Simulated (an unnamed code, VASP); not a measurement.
La2SnO4: VASP beside the unnamed code

```
CELL_PARAMETERS angstrom
-1.94300 3.36537 0.00000
-3.88600 0.00000 0.00000
-1.94300 1.12179 9.07307
ATOMIC_POSITIONS crystal
La 0.77491 0.77491 0.67527
La 0.22509 0.22509 0.32473
Sn 0.00000 0.00000 0.00000
O 0.86615 0.86615 0.40156
O 0.13385 0.13385 0.59844
O 0.61372 0.61372 0.15883
O 0.38628 0.38628 0.84117
```

Alike in both runs: task single point; functional PBE; k mesh 6 × 6 × 6; occupations gaussian, width 0.1 eV; no spin polarisation.

|  | VASP | unnamed code |
| --- | --- | --- |
| version | VASP 6.6.1 | unnamed code |
| potentials or method | VASP PAW PBE potentials, release 64 (La, Sn_d, O) | scalar-relativistic, plane waves, PAW |
| plane-wave cutoff (eV) | 520 | 420 |
| valence electrons in the cell | 60 | 60 |

|  | VASP | unnamed code | unnamed code less VASP |
| --- | --- | --- | --- |
| gap on the k mesh at the Fermi level (eV) | 1.42 | 1.42 | +0.004 |
| least direct gap on the mesh (eV) | 1.77 | 1.78 | +0.008 |
| pressure (GPa) | -0.2 | 0.0 | +0.22 |
| traceless stress, the component that is largest in VASP (GPa) | 0.05 | 0.03 | -0.022 |
| rms of the force components (eV/Å) | 0.007 | 0.002 | -0.0045 |

Atom by atom the forces differ by 0.006 eV/Å (rms over components).

Neither program's run includes spin-orbit coupling.

Run times:

|  | VASP | unnamed code |
| --- | --- | --- |
| wall time | not given | 4.3 s |
| run on | 1 core | 1 thread |
| processor | Intel Xeon 6975P-C (Granite Rapids) | AMD EPYC 9R45 (Zen 5) |
| launch command | `mpirun -np 1 vasp_std > vasp.out` | `dft run input.yaml --threads 1 --pin off --max-ram 2560MiB --backend cpu --events-out ev --progress --plain --runs-dir out` |

Each time is that of a single run on a host shared with other jobs, which can slow it. A time includes anything else that the run computed. The unnamed code was a development build. These times show the scale of the cost.
